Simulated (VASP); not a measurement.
# CdO2 (Fm-3m) in VASP: notebook

CdO2 is run at these levels: PBE; tasks: single point, relaxation of cell and atoms.

Program: VASP 6.6.1. These are calculated values, not measurements. Logs are shortened: lines on timing, memory, paths and dates and some standing lists are left out, and cuts for length are marked.

## Step 1: The cell of the first run

The structure is cubic, space group Fm-3m (No. 225). Conventional cell: a = 5.362 Å, b = 5.362 Å, c = 5.362 Å, α = 90.00°, β = 90.00°, γ = 90.00°. Cd (site symmetry m-3m) has 8 O at 2.32 Å within 3.1 Å. O (site symmetry -43m) has 4 Cd at 2.32 Å and 6 O at 2.68 Å within 3.1 Å.

## Step 2: Single point, PBE

The input, INCAR:

```
SYSTEM = CdO2
PREC = Accurate
ENCUT = 600
EDIFF = 1E-6
ISMEAR = -1
SIGMA = 0.1
LREAL = .False.
LASPH = .True.
NELM = 120
ALGO = Normal
ISIF = 2
LWAVE = .False.
LCHARG = .False.
GGA = PE
NBANDS = 19
GGA_COMPAT = .False.
```

The input, KPOINTS:

```
regular mesh
0
Gamma
  7 7 7
  0 0 0
```

The input, POSCAR:

```
CdO2
1.0
    0.0000000000      2.6811898372      2.6811898372
    2.6811898372      0.0000000000      2.6811898372
    2.6811898372      2.6811898372      0.0000000000
Cd O
1 2
Direct
    0.0000000000      0.0000000000      0.0000000000
    0.2500000000      0.2500000000      0.2500000000
    0.7500000000      0.7500000000      0.7500000000
```

Potentials or basis: VASP PAW PBE potentials, release 64 (Cd, O).

The run is started by

```sh
cat potpaw_PBE.64/Cd/POTCAR potpaw_PBE.64/O/POTCAR > POTCAR
mpirun -np 1 vasp_std > vasp.out
```

OUTCAR:

```text
SYSTEM = CdO2
   PREC = Accurate
   ENCUT = 600
   EDIFF = 1E-6
   ISMEAR = -1
   LREAL = .False.
   LASPH = .True.
   NELM = 120
   ISIF = 2
   GGA = PE

 ion  position               nearest neighbor table
   1  0.000  0.000  0.000-   3 2.32   3 2.32   3 2.32   2 2.32   3 2.32   2 2.32   2 2.32   2 2.32

   2  0.250  0.250  0.250-   1 2.32   1 2.32   1 2.32   1 2.32
   3  0.750  0.750  0.750-   1 2.32   1 2.32   1 2.32   1 2.32

  LATTYP: Found a face centered cubic cell.
 ALAT       =     5.3623796744

  Lattice vectors:

 A1 = (   0.0000000000,   2.6811898372,   2.6811898372)
 A2 = (   2.6811898372,   0.0000000000,   2.6811898372)
 A3 = (   2.6811898372,   2.6811898372,   0.0000000000)

Analysis of symmetry for initial positions (statically):
=====================================================================
 Subroutine PRICEL returns:
 Original cell was already a primitive cell.

 Routine SETGRP: Setting up the symmetry group for a
 face centered cubic supercell.

 Subroutine GETGRP returns: Found 48 space group operations
 (whereof 48 operations were pure point group operations)
 out of a pool of 48 trial point group operations.

The static configuration has the point symmetry O_h .

Analysis of symmetry for dynamics (positions and initial velocities):
=====================================================================
 Subroutine PRICEL returns:
 Original cell was already a primitive cell.

 Routine SETGRP: Setting up the symmetry group for a
 face centered cubic supercell.

 Subroutine GETGRP returns: Found 48 space group operations
 (whereof 48 operations were pure point group operations)
 out of a pool of 48 trial point group operations.

The dynamic configuration has the point symmetry O_h .

 Subroutine INISYM returns: Found 48 space group operations
 (whereof 48 operations are pure point group operations),
 and found     1 'primitive' translations

----------------------------------------------------------------------------------------

                                     Primitive cell

  volume of cell :      38.5490

  direct lattice vectors                    reciprocal lattice vectors
     0.000000000  2.681189837  2.681189837    -0.186484371  0.186484371  0.186484371
     2.681189837  0.000000000  2.681189837     0.186484371 -0.186484371  0.186484371
     2.681189837  2.681189837  0.000000000     0.186484371  0.186484371 -0.186484371

  length of vectors
     3.791775031  3.791775031  3.791775031     0.323000405  0.323000405  0.323000405

  position of ions in fractional coordinates (direct lattice)
     0.000000000  0.000000000  0.000000000
     0.250000000  0.250000000  0.250000000
     0.750000000  0.750000000  0.750000000

  ion indices of the primitive-cell ions
   primitive index   ion index
                 1           1
                 2           2
                 3           3

----------------------------------------------------------------------------------------

 KPOINTS: regular mesh

Automatic generation of k-mesh.
 Grid dimensions read from file:
 generate k-points for:    7    7    7

 Generating k-lattice:

  Cartesian coordinates                     Fractional coordinates (reciprocal lattice)
    -0.026640624  0.026640624  0.026640624     0.142857143  0.000000000  0.000000000
     0.026640624 -0.026640624  0.026640624     0.000000000  0.142857143  0.000000000
     0.026640624  0.026640624 -0.026640624     0.000000000  0.000000000  0.142857143

  Length of vectors
     0.046142915  0.046142915  0.046142915

  Shift w.r.t. Gamma in fractional coordinates (k-lattice)
     0.000000000  0.000000000  0.000000000

 Subroutine IBZKPT returns following result:
 ===========================================

 Found     20 irreducible k-points:

 Following reciprocal coordinates:
            Coordinates               Weight
  0.000000  0.000000  0.000000      1.000000
  0.142857  0.000000  0.000000      8.000000
  0.285714  0.000000  0.000000      8.000000
  0.428571  0.000000  0.000000      8.000000
  0.142857  0.142857  0.000000      6.000000
  0.285714  0.142857  0.000000     24.000000
[... 12 lines left out ...]
 -0.428571  0.428571  0.142857     24.000000
 -0.285714  0.428571  0.142857     24.000000
   k-points           NKPTS =     20   k-points in BZ     NKDIM =     20   number of bands    NBANDS=     19
   number of dos      NEDOS =    301   number of ions     NIONS =      3
   total plane-waves  NPLWV =  27000
   dimension x,y,z NGX =    30 NGY =   30 NGZ =   30
   dimension x,y,z NGXF=    60 NGYF=   60 NGZF=   60
   ions per type =               1   2
   NGX,Y,Z   is equivalent  to a cutoff of  13.15, 13.15, 13.15 a.u.
   NGXF,Y,Z  is equivalent  to a cutoff of  26.31, 26.31, 26.31 a.u.
 SYSTEM =  CdO2
   PREC   = accura    normal or accurate (medium, high low for compatibility)
   ISTART =      0    job   : 0-new  1-cont  2-samecut
   ICHARG =      2    charge: 1-file 2-atom 10-const
   ISPIN  =      1    spin polarized calculation?
   LNONCOLLINEAR =      F non collinear calculations
   LSORBIT =      F    spin-orbit coupling
   LASPH  =      T    aspherical Exc in radial PAW
   ENCUT  =  600.0 eV  44.10 Ry    6.64 a.u.   7.57  7.57  7.57*2*pi/ulx,y,z
   NELM   =    120;   NELMIN=  2; NELMDL= -5     # of ELM steps
   EDIFF  = 0.1E-05   stopping-criterion for ELM
   LREAL  =      F    real-space projection
   EDIFFG = 0.1E-04   stopping-criterion for IOM
   NSW    =      0    number of steps for IOM
   IBRION =     -1    ionic relax: 0-MD 1-quasi-New 2-CG
   NFREE  =      0    steps in history (QN), initial steepest desc. (CG)
   ISIF   =      2    stress and relaxation
   ISYM   =      2    0-nonsym 1-usesym 2-fastsym
   POTIM  = 0.5000    time-step for ionic-motion
   TEBEG  =    0.0;   TEEND  =   0.0 temperature during run
   PSTRESS=    0.0 pullay stress
   NELECT =      24.0000    total number of electrons
   NUPDOWN=      -1.0000    fix difference up-down
   EMIN   =  10.00;   EMAX   =-10.00  energy-range for DOS
   EFERMI =   0.00;   METHOD = LEGACY
   ISMEAR =    -1;   SIGMA  =   0.10  broadening in eV -4-tet -1-fermi 0-gaus
   EFERMI_NEDOS =   21; number of points for ismear=-14 and -15
   IALGO  =     38    algorithm
   IMIX   =      4    mixing-type and parameters
     AMIX     =   0.40;   BMIX     =  1.00
     AMIX_MAG =   1.60;   BMIX_MAG =  1.00
  volume/ion in A,a.u.               =      12.85        86.71
  Fermi-wavevector in a.u.,A,eV,Ry     =   1.397894  2.641637 26.587262  1.954109
  Thomas-Fermi vector in A             =   2.521106
   LORBIT       =      0    0 simple, 1 ext, 2 COOP (PROOUT), +10 PAW based schemes
   GGA     = PE    functional components
   LHFCALC =     F    Hartree Fock is set to
   AEXX    =    0.0000 exact exchange contribution
   IVDW    =     0    specifies the selected vdW correction
   LEPSILON=     F    determine dielectric tensor
   LRPA    =     F    only Hartree local field effects (RPA)
 non-spin polarized calculation
  energy-cutoff  :      600.00
  volume of cell :       38.55
 maximum number of plane-waves:      1308
   NGX = 15   NGY = 15   NGZ = 15

 number of electron      23.9999994 magnetization

 Free energy of the ion-electron system (eV)
  ---------------------------------------------------
  ext. energy  EPLUGINS =         0.00000000
  ---------------------------------------------------
  free energy    TOTEN  =       -10.65140410 eV

  energy without entropy =      -10.47233201  energy(sigma->0) =      -10.56186806

 E-fermi :   0.3592     XC(G=0): -10.8155

 val. band max:        0.3562703616   @ k =  -0.4286   0.4286   0.1429
 cond. band min:       0.3944569002   @ k =   0.4286   0.2857   0.0000
 fundamental gap:      0.0381865385
 Fermi energy:         0.3592097770

 k-point     1 :       0.0000    0.0000    0.0000
  band No.  band energies     occupation
      1     -17.2694      2.00000
      2     -15.0894      2.00000
      3      -6.6337      2.00000
      4      -6.6337      2.00000
      5      -6.6337      2.00000
      6      -5.5518      2.00000
[... 11 lines left out ...]
     18      16.6334      0.00000
     19      18.4015      0.00000

 k-point     2 :       0.1429    0.0000    0.0000
  band No.  band energies     occupation
      1     -17.1492      2.00000
      2     -15.2226      2.00000
      3      -6.5609      2.00000
      4      -6.5609      2.00000
      5      -6.3612      2.00000
      6      -5.5685      2.00000
[... 11 lines left out ...]
     18      17.9686      0.00000
     19      18.2137      0.00000

 k-point     3 :       0.2857    0.0000    0.0000
  band No.  band energies     occupation
      1     -16.8300      2.00000
      2     -15.5479      2.00000
      3      -6.4132      2.00000
      4      -6.4132      2.00000
      5      -5.7312      2.00000
      6      -5.5658      2.00000
[... 11 lines left out ...]
     18      17.8823      0.00000
     19      17.8823      0.00000

 k-point     4 :       0.4286    0.0000    0.0000
  band No.  band energies     occupation
      1     -16.4210      2.00000
      2     -15.9401      2.00000
      3      -6.3286      2.00000
      4      -6.3286      2.00000
      5      -5.4984      2.00000
      6      -5.4984      2.00000
[... 11 lines left out ...]
     18      17.6120      0.00000
     19      17.6120      0.00000

 k-point     5 :       0.1429    0.1429    0.0000
  band No.  band energies     occupation
      1     -17.1115      2.00000
      2     -15.2596      2.00000
      3      -6.5195      2.00000
      4      -6.5195      2.00000
      5      -6.2980      2.00000
      6      -5.6394      2.00000
[... 11 lines left out ...]
     18      17.1637      0.00000
     19      18.5828      0.00000
[... 246 lines left out ...]
      2     -15.7190      2.00000
      3      -6.2353      2.00000
      4      -6.1837      2.00000
      5      -5.7887      2.00000
      6      -5.4705      2.00000
[... 11 lines left out ...]
     18      15.3261      0.00000
     19      18.4714      0.00000

 k-point    18 :      -0.4286    0.2857    0.1429
  band No.  band energies     occupation
      1     -16.2999      2.00000
      2     -15.9884      2.00000
      3      -6.1584      2.00000
      4      -6.0554      2.00000
      5      -5.6713      2.00000
      6      -5.4876      2.00000
[... 11 lines left out ...]
     18      15.1429      0.00000
     19      18.1881      0.00000

 k-point    19 :      -0.4286    0.4286    0.1429
  band No.  band energies     occupation
      1     -16.2970      2.00000
      2     -15.9447      2.00000
      3      -6.1846      2.00000
      4      -5.8335      2.00000
      5      -5.7647      2.00000
      6      -5.4982      2.00000
[... 11 lines left out ...]
     18      15.0512      0.00000
     19      19.4164      0.00000

 k-point    20 :      -0.2857    0.4286    0.1429
  band No.  band energies     occupation
      1     -16.1381      2.00000
      2     -16.1024      2.00000
      3      -6.0985      2.00000
      4      -5.8346      2.00000
      5      -5.6594      2.00000
      6      -5.5046      2.00000
[... 11 lines left out ...]
     18      15.4214      0.00000
     19      18.6678      0.00000

------------------------ aborting loop because EDIFF is reached ----------------------------------------

  FORCE on cell =-STRESS in cart. coord.  units (eV):
  Direction    XX          YY          ZZ          XY          YZ          ZX
  --------------------------------------------------------------------------------------
  -------------------------------------------------------------------------------------
  Total        0.2553307      0.2553307      0.2553307      0.0000000     -0.0000000     -0.0000000
  in kB       10.6120891     10.6120891     10.6120891      0.0000000     -0.0000000     -0.0000000
  external PRESSURE =      10.6120891 kB  Pullay stress =       0.0000000 kB

 VOLUME and BASIS-vectors are now :
 -----------------------------------------------------------------------------
  energy-cutoff  :      600.00
  volume of cell :       38.55
      direct lattice vectors                 reciprocal lattice vectors
     0.000000000  2.681189837  2.681189837    -0.186484371  0.186484371  0.186484371
     2.681189837  0.000000000  2.681189837     0.186484371 -0.186484371  0.186484371
     2.681189837  2.681189837  0.000000000     0.186484371  0.186484371 -0.186484371

 POSITION                                       TOTAL-FORCE (eV/Angst)
 -----------------------------------------------------------------------------------
      0.00000      0.00000      0.00000        -0.000000     -0.000000      0.000000
      1.34059      1.34059      1.34059         0.000000      0.000000     -0.000000
      4.02178      4.02178      4.02178        -0.000000     -0.000000      0.000000
 -----------------------------------------------------------------------------------
    total drift:                                0.000000     -0.000000     -0.000000

  FREE ENERGIE OF THE ION-ELECTRON SYSTEM (eV)
  ---------------------------------------------------
  free  energy   TOTEN  =       -10.6514041024 eV

  energy  without entropy=      -10.4723320119  energy(sigma->0) =      -10.56186806
```

Run time: 17 s. Hardware: 1 thread of AMD EPYC 7R43 (Zen 3), shared host; peak memory 0.14 GiB.

Results:

| Property | Result |
| --- | --- |
| Free energy | -10.6514 eV |
| Pressure | 1.1 GPa |
| Band gap on the k mesh | zero (bands 12 and 13 overlap by 0.95 eV) |

Levels at points of the mesh, in eV from the Fermi level:
```csv
k point,band 8,band 9,band 10,band 11,band 12,band 13,band 14,band 15,band 16,band 17
"(0.00, 0.00, 0.00)",-0.58,-0.58,-0.58,-0.56,-0.56,-0.56,3.53,11.13,11.13,11.13
```

## Step 3: Relaxation of cell and atoms, PBE

This run uses another cell than the first one, of 12.55 Å³/atom.

The input, INCAR:

```
  ALGO = Normal
  EDIFF = 1E-7
  EDIFFG = -0.03
  ENCUT = 600
  GGA = PE
  GGA_COMPAT = False
  IBRION = 2
  ISIF = 3
  ISMEAR = -1
  LASPH = True
  LCHARG = False
  LREAL = False
  LWAVE = False
  NELM = 120
  NELMIN = 4
  NSW = 60
  PREC = Accurate
  SIGMA = 0.1
```

The input, KPOINTS:

```
k-points
0
Gamma
  7 7 7
```

The input, POSCAR:

```
CdO2
1.0
    0.0000000000      2.6600000000      2.6600000000
    2.6600000000      0.0000000000      2.6600000000
    2.6600000000      2.6600000000      0.0000000000
Cd O
1 2
Direct
    0.0000000000      0.0000000000      0.0000000000
    0.2500000000      0.2500000000      0.2500000000
    0.7500000000      0.7500000000      0.7500000000
```

Potentials or basis: VASP PAW PBE potentials, release 64 (Cd, O).

The run is started by

```sh
cat potpaw_PBE.64/Cd/POTCAR potpaw_PBE.64/O/POTCAR > POTCAR
mpirun -np 1 vasp_std > vasp.out
```

It took 37 s on 1 thread of AMD EPYC 7R43 (Zen 3), shared host; peak memory 0.15 GiB.

It converged, with:

```
Free energy                           : -10.6510 eV
Relaxed volume                        : 12.98 Å³/atom
Relaxed cell                          : a = 3.805 Å, b = 3.805 Å, c = 3.805 Å, α = 60.00°, β = 60.00°, γ = 60.00°
Space group after relaxing (to 0.1 Å) : Fm-3m (No. 225)
Energy gained by relaxing             : 5.1 meV/atom
Ionic steps                           : 3
Pressure after relaxing               : 0.0 GPa
Band gap on the k mesh                : zero (bands 12 and 13 overlap by 0.95 eV)
```

The path:
| step | energy change (eV) | largest force (eV/Å) | pressure (GPa) | volume (Å³) |
| --- | --- | --- | --- | --- |
| 1 | 0.0000 | 0.0000 | 3.92 | 37.64 |
| 2 | -0.0142 | 0.0000 | -1.01 | 39.34 |
| 3 | -0.0154 | 0.0000 | 0.01 | 38.95 |

Final structure:
```xyz
3
Lattice="0.0000 2.6904 2.6904 2.6904 0.0000 2.6904 2.6904 2.6904 0.0000" Properties=species:S:1:pos:R:3 pbc="T T T"
Cd    0.0000    0.0000    0.0000
O     1.3452    1.3452    1.3452
O     4.0357    4.0357    4.0357
```

Levels at points of the mesh, in eV from the Fermi level:
```
           k point  band 10  band 11  band 12  band 13  band 14  band 15
(0.00, 0.00, 0.00)    -0.57    -0.56    -0.56    -0.56     3.48    11.09
```

The gap in the log of VASP goes by the Fermi energy; the results here count the filled bands.